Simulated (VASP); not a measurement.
Set up this calculation in VASP 6.6.1, as the native input.

* Task: single point
* Functional: r2SCAN
* Potentials or basis: VASP PAW PBE potentials, release 64 (Ga_d, N)
* Cutoff: 520 eV
* k mesh: 12 × 12 × 6
* Occupations: gaussian, width 0.05 eV
* Spin: no spin polarisation
* Dipole correction: no
* Further INCAR settings: ALGO = Normal; EDIFF = 1e-06; NBANDS = 26

The system is GaN.

```xyz
4
Lattice="3.1831 0.0000 0.0000 -1.5915 2.7566 0.0000 0.0000 0.0000 5.1836" Properties=species:S:1:pos:R:3 pbc="T T T"
Ga    0.0000    1.8378    5.3040
Ga    1.5915    0.9189    2.4622
N     0.0000    1.8378    1.9599
N     1.5915    0.9189    4.5288
```

This cell differs from its parent crystal: mode 6 (335.5 1/cm) frozen in, largest displacement +0.125 Å.

One way to write it, as run:

POSCAR

```
GaN
1.0
    3.1830984299      0.0000000000      0.0000000000
   -1.5915492150      2.7566441030      0.0000000000
    0.0000000000      0.0000000000      5.1835962425
Ga N
2 2
Direct
    0.3333333333      0.6666666667      1.0232246371
    0.6666666667      0.3333333333      0.4749955721
    0.3333333333      0.6666666667      0.3780951715
    0.6666666667      0.3333333333      0.8736846193
```

INCAR.step1

```
SYSTEM = GaN
PREC = Accurate ; ENCUT = 520
ISMEAR = 0 ; SIGMA = 0.05
LREAL = .False. ; LASPH = .True.
NELM = 60 ; NBANDS = 26
GGA = PE ; ALGO = Normal
EDIFF = 1E-4 ; LWAVE = .True.
LCHARG = .False.
```

INCAR.step2

```
SYSTEM = GaN
PREC = Accurate ; ENCUT = 520
EDIFF = 1E-6 ; ISMEAR = 0
SIGMA = 0.05 ; LREAL = .False.
LASPH = .True. ; NELM = 60
ALGO = Normal ; ISIF = 2
LWAVE = .False. ; LCHARG = .False.
METAGGA = R2SCAN ; LMIXTAU = .True.
NBANDS = 26 ; ISTART = 1
```

KPOINTS

```
Automatic mesh
0
Gamma
  12 12 6
  0 0 0
```

Potentials or basis: VASP PAW PBE potentials, release 64 (Ga_d, N).

Command:

```console
$ cat potpaw_PBE.64/Ga_d/POTCAR potpaw_PBE.64/N/POTCAR > POTCAR
$ cp INCAR.step1 INCAR
$ mpirun -np 1 vasp_std > vasp.out
$ cp INCAR.step2 INCAR
$ mpirun -np 1 vasp_std > vasp.out
```

It gave:

```
Pressure               : 3.3 GPa
Largest force          : 4.251 eV/Å
Band gap on the k mesh : 1.68 eV, direct
```

Caveat: the cell differs from its parent crystal (mode 6 (335.5 1/cm) frozen in, largest displacement +0.125 Å); the PAW data sets were made with another functional, which shifts forces and pressure a little.

Wall time 4.9 min on 1 thread of Intel Xeon 6975P-C, with other jobs on the host, peak memory 0.24 GiB.
